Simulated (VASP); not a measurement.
# Li2S (Fm-3m) in VASP: further runs

The runs below take Li2S through single point, relaxation of cell and atoms, with PBE+D3(BJ).

All numbers are computed with VASP 6.6.1; they aren't measurements. Logs are shortened: lines on timing, memory, paths and dates and some standing lists are left out, and cuts for length are marked.

### Step 1. The cell of the first run

Symmetry: Fm-3m, No. 225, cubic system. The conventional cell has a = 5.569 Å, b = 5.569 Å, c = 5.569 Å, α = 90.00°, β = 90.00°, γ = 90.00°. Within 3.2 Å of Li (site symmetry -43m) lie 4 S at 2.41 Å and 6 Li at 2.78 Å. Within 3.2 Å of S (site symmetry m-3m) lie 8 Li at 2.41 Å.

### Step 2. Single point, PBE+D3(BJ)

File INCAR:

```
PREC = Accurate
ENCUT = 750
EDIFF = 1E-6
ISMEAR = 0
SIGMA = 0.02
LREAL = F
LASPH = T
NELM = 120
ALGO = Normal
ISIF = 2
LWAVE = F
LCHARG = F
GGA = PE
IVDW = 12
NBANDS = 13
GGA_COMPAT = F
```

File KPOINTS:

```
Automatic mesh
0
Gamma
  8 8 8
```

File POSCAR:

```
Li2S
1.0
    0.0000000000      2.7845815833      2.7845815833
    2.7845815833      0.0000000000      2.7845815833
    2.7845815833      2.7845815833      0.0000000000
Li S
2 1
Direct
    0.2500000000      0.2500000000      0.2500000000
    0.7500000000      0.7500000000      0.7500000000
    0.0000000000      0.0000000000      0.0000000000
```

Potentials or basis: VASP PAW PBE potentials, release 64 (Li_sv, S).

The run is started by

```bash
$ cat potpaw_PBE.64/Li_sv/POTCAR potpaw_PBE.64/S/POTCAR > POTCAR
$ mpirun -np 1 vasp_std > vasp.out
```

OUTCAR:

```text
PREC = Accurate
   ENCUT = 750
   EDIFF = 1E-6
   ISMEAR = 0
   LREAL = F
   LASPH = T
   NELM = 120
   ISIF = 2
   GGA = PE
   IVDW = 12
 IVDW          = 12

 ion  position               nearest neighbor table
   1  0.250  0.250  0.250-   3 2.41   3 2.41   3 2.41   3 2.41
   2  0.750  0.750  0.750-   3 2.41   3 2.41   3 2.41   3 2.41
   3  0.000  0.000  0.000-   1 2.41   2 2.41   2 2.41   2 2.41   2 2.41   1 2.41   1 2.41   1 2.41

  LATTYP: Found a face centered cubic cell.
 ALAT       =     5.5691631666

  Lattice vectors:

 A1 = (   0.0000000000,   2.7845815833,   2.7845815833)
 A2 = (   2.7845815833,   0.0000000000,   2.7845815833)
 A3 = (   2.7845815833,   2.7845815833,   0.0000000000)

Analysis of symmetry for initial positions (statically):
=====================================================================
 Subroutine PRICEL returns:
 Original cell was already a primitive cell.

 Routine SETGRP: Setting up the symmetry group for a
 face centered cubic supercell.

 Subroutine GETGRP returns: Found 48 space group operations
 (whereof 48 operations were pure point group operations)
 out of a pool of 48 trial point group operations.

The static configuration has the point symmetry O_h .

Analysis of symmetry for dynamics (positions and initial velocities):
=====================================================================
 Subroutine PRICEL returns:
 Original cell was already a primitive cell.

 Routine SETGRP: Setting up the symmetry group for a
 face centered cubic supercell.

 Subroutine GETGRP returns: Found 48 space group operations
 (whereof 48 operations were pure point group operations)
 out of a pool of 48 trial point group operations.

The dynamic configuration has the point symmetry O_h .

 Subroutine INISYM returns: Found 48 space group operations
 (whereof 48 operations are pure point group operations),
 and found     1 'primitive' translations

----------------------------------------------------------------------------------------

                                     Primitive cell

  volume of cell :      43.1827

  direct lattice vectors                    reciprocal lattice vectors
     0.000000000  2.784581583  2.784581583    -0.179560191  0.179560191  0.179560191
     2.784581583  0.000000000  2.784581583     0.179560191 -0.179560191  0.179560191
     2.784581583  2.784581583  0.000000000     0.179560191  0.179560191 -0.179560191

  length of vectors
     3.937993041  3.937993041  3.937993041     0.311007373  0.311007373  0.311007373

  position of ions in fractional coordinates (direct lattice)
     0.250000000  0.250000000  0.250000000
     0.750000000  0.750000000  0.750000000
[... 94 lines left out ...]
   ISMEAR =     0;   SIGMA  =   0.02  broadening in eV -4-tet -1-fermi 0-gaus
   EFERMI_NEDOS =   21; number of points for ismear=-14 and -15
   IALGO  =     38    algorithm
   IMIX   =      4    mixing-type and parameters
     AMIX     =   0.40;   BMIX     =  1.00
     AMIX_MAG =   1.60;   BMIX_MAG =  1.00
  volume/ion in A,a.u.               =      14.39        97.14
  Fermi-wavevector in a.u.,A,eV,Ry     =   1.068313  2.018819 15.528238  1.141293
  Thomas-Fermi vector in A             =   2.203957
   LORBIT       =      0    0 simple, 1 ext, 2 COOP (PROOUT), +10 PAW based schemes
   GGA     = PE    functional components
   LHFCALC =     F    Hartree Fock is set to
   AEXX    =    0.0000 exact exchange contribution
   IVDW    =    12    specifies the selected vdW correction
   LEPSILON=     F    determine dielectric tensor
   LRPA    =     F    only Hartree local field effects (RPA)
 non-spin polarized calculation
 Gauss-broadening in eV      SIGMA  =   0.02
  energy-cutoff  :      750.00
  volume of cell :       43.18
 maximum number of plane-waves:      2044
   NGX = 17   NGY = 17   NGZ = 17

 number of electron      11.9999997 magnetization

 Free energy of the ion-electron system (eV)
  ---------------------------------------------------
  ext. energy  EPLUGINS =         0.00000000
  ---------------------------------------------------
  free energy    TOTEN  =       -11.96295025 eV

  energy without entropy =      -11.96295025  energy(sigma->0) =      -11.96295025

 E-fermi :   2.0787     XC(G=0):  -8.7700

 val. band max:        1.9006498106   @ k =   0.0000   0.0000   0.0000
 cond. band min:       5.2383738308   @ k =   0.5000   0.5000   0.0000
 fundamental gap:      3.3377240202
 Fermi energy:         2.0787013401

 k-point     1 :       0.0000    0.0000    0.0000
  band No.  band energies     occupation
      1     -42.1514      2.00000
      2     -42.0957      2.00000
      3      -9.3141      2.00000
      4       1.9006      2.00000
      5       1.9006      2.00000
      6       1.9006      2.00000
      7       6.5301      0.00000
      8       8.1563      0.00000
      9       8.1563      0.00000
     10       8.1563      0.00000
     11      13.2575      0.00000
     12      13.2575      0.00000
     13      14.6775      0.00000
[... 354 lines left out ...]
  band No.  band energies     occupation
      1     -42.1222      2.00000
      2     -42.1222      2.00000
      3      -8.7486      2.00000
      4      -0.8890      2.00000
      5       0.5537      2.00000
      6       0.9037      2.00000
      7       7.8388      0.00000
      8       8.7723      0.00000
      9      10.5126      0.00000
     10      11.1993      0.00000
     11      12.5540      0.00000
     12      13.9854      0.00000
     13      15.6837      0.00000

 [... further k-points ...]

------------------------ aborting loop because EDIFF is reached ----------------------------------------

 Edisp (eV)   -0.84791

 E8    (eV) :    -0.3343

  FORCE on cell =-STRESS in cart. coord.  units (eV):
  Direction    XX          YY          ZZ          XY          YZ          ZX
  --------------------------------------------------------------------------------------
  -------------------------------------------------------------------------------------
  Total      -0.03775    -0.03775    -0.03775    -0.00000     0.00000    -0.00000
  in kB      -1.40048    -1.40048    -1.40048    -0.00000     0.00000    -0.00000
  external pressure =       -1.40 kB  Pullay stress =        0.00 kB

 VOLUME and BASIS-vectors are now :
 -----------------------------------------------------------------------------
  energy-cutoff  :      750.00
  volume of cell :       43.18
      direct lattice vectors                 reciprocal lattice vectors
     0.000000000  2.784581583  2.784581583    -0.179560191  0.179560191  0.179560191
     2.784581583  0.000000000  2.784581583     0.179560191 -0.179560191  0.179560191
     2.784581583  2.784581583  0.000000000     0.179560191  0.179560191 -0.179560191

 POSITION                                       TOTAL-FORCE (eV/Angst)
 -----------------------------------------------------------------------------------
      1.39229      1.39229      1.39229        -0.000000      0.000000     -0.000000
      4.17687      4.17687      4.17687         0.000000     -0.000000      0.000000
      0.00000      0.00000      0.00000        -0.000000      0.000000      0.000000
 -----------------------------------------------------------------------------------
    total drift:                                0.000000      0.000000      0.000000

  FREE ENERGIE OF THE ION-ELECTRON SYSTEM (eV)
  ---------------------------------------------------
  free  energy   TOTEN  =       -12.8108592578 eV

  energy  without entropy=      -12.8108592578  energy(sigma->0) =      -12.81085926
```

It took 51 s on 1 thread of AMD EPYC 7R43 (Zen 3), shared host; peak memory 0.18 GiB.

Results:

| Property | Result |
| --- | --- |
| Free energy | -12.8109 eV |
| Pressure | -0.1 GPa |
| Band gap on the k mesh | 3.34 eV (least direct gap 4.63 eV) |
| Dispersion energy per atom | -0.283 eV |

A k mesh can miss the band edges.

### Step 3. Relaxation of cell and atoms, PBE+D3(BJ)

This run uses another cell than the first one, of 15.48 Å³/atom.

File INCAR:

```
PREC     = Accurate       # precision mode
ENCUT    = 750            # plane-wave cutoff, eV
EDIFF    = 1E-7           # SCF threshold, eV
ISMEAR   = 0              # smearing method
SIGMA    = 0.02           # smearing width, eV
LREAL    = F              # projectors in reciprocal space
LASPH    = T              # aspherical terms in the spheres
NELM     = 120            # most SCF steps
ALGO     = Normal         # electronic algorithm
ISIF     = 3              # what is computed and relaxed
LWAVE    = F              # write WAVECAR
LCHARG   = F              # write CHGCAR
GGA      = PE             # functional
IVDW     = 12             # dispersion correction
IBRION   = 2              # ionic algorithm
NSW      = 70             # ionic steps
EDIFFG   = -0.005         # ionic threshold
GGA_COMPAT= F            
NELMIN   = 4
```

File KPOINTS:

```
regular mesh
0
Gamma
  8 8 8
```

File POSCAR:

```
Li2S
1.0
    0.0000000000      2.8528159625      2.8528159625
    2.8528159625      0.0000000000      2.8528159625
    2.8528159625      2.8528159625      0.0000000000
Li S
2 1
Direct
    0.2500000000      0.2500000000      0.2500000000
    0.7500000000      0.7500000000      0.7500000000
    0.0000000000      0.0000000000      0.0000000000
```

Potentials or basis: VASP PAW PBE potentials, release 64 (Li_sv, S).

The run is started by

```bash
$ cat potpaw_PBE.64/Li_sv/POTCAR potpaw_PBE.64/S/POTCAR > POTCAR
$ mpirun -np 1 vasp_std > vasp.out
```

It took 2.3 min on 1 thread of AMD EPYC 7R43 (Zen 3), shared host; peak memory 0.19 GiB.

It converged, with:

* Free energy: -12.8128 eV
* Relaxed volume: 14.36 Å³/atom
* Relaxed cell: a = 3.935 Å, b = 3.935 Å, c = 3.935 Å, α = 60.00°, β = 60.00°, γ = 60.00°
* Space group after relaxing (to 0.1 Å): Fm-3m (No. 225)
* Energy gained by relaxing: 11.3 meV/atom
* Ionic steps: 4
* Pressure after relaxing: 0.0 GPa
* Band gap on the k mesh: 3.34 eV (least direct gap 4.64 eV)
* Dispersion energy per atom: -0.283 eV

Step by step:
| step | energy change (eV) | largest force (eV/Å) | pressure (GPa) | volume (Å³) |
| --- | --- | --- | --- | --- |
| 1 | 0.0000 | 0.0000 | -3.05 | 46.44 |
| 2 | -0.0277 | 0.0000 | -1.42 | 44.48 |
| 3 | -0.0339 | 0.0000 | -0.09 | 43.17 |
| 4 | -0.0339 | 0.0000 | 0.01 | 43.08 |

Final structure:
```yaml
crystal:
  lattice:
    - [0.00000, 2.78248, 2.78248]
    - [2.78248, 0.00000, 2.78248]
    - [2.78248, 2.78248, 0.00000]
  atoms:
    - { symbol: Li, position: [0.25000, 0.25000, 0.25000] }
    - { symbol: Li, position: [0.75000, 0.75000, 0.75000] }
    - { symbol: S, position: [0.00000, 0.00000, 0.00000] }
```

Levels at points of the mesh, in eV from the valence-band top:
| k point | band 2 | band 3 | band 4 | band 5 | band 6 | band 7 | band 8 | band 9 | band 10 |
| --- | --- | --- | --- | --- | --- | --- | --- | --- | --- |
| (0.00, 0.00, 0.00) | -43.99 | -11.22 | 0.00 | 0.00 | 0.00 | 4.64 | 6.26 | 6.26 | 6.26 |
| (0.50, 0.00, 0.00) | -44.02 | -10.73 | -3.11 | -0.56 | -0.56 | 6.44 | 6.61 | 6.61 | 8.77 |
| (0.50, 0.50, 0.00) | -44.01 | -10.59 | -2.32 | -1.57 | -1.57 | 3.34 | 7.27 | 11.62 | 11.62 |

A k mesh can miss the band edges.
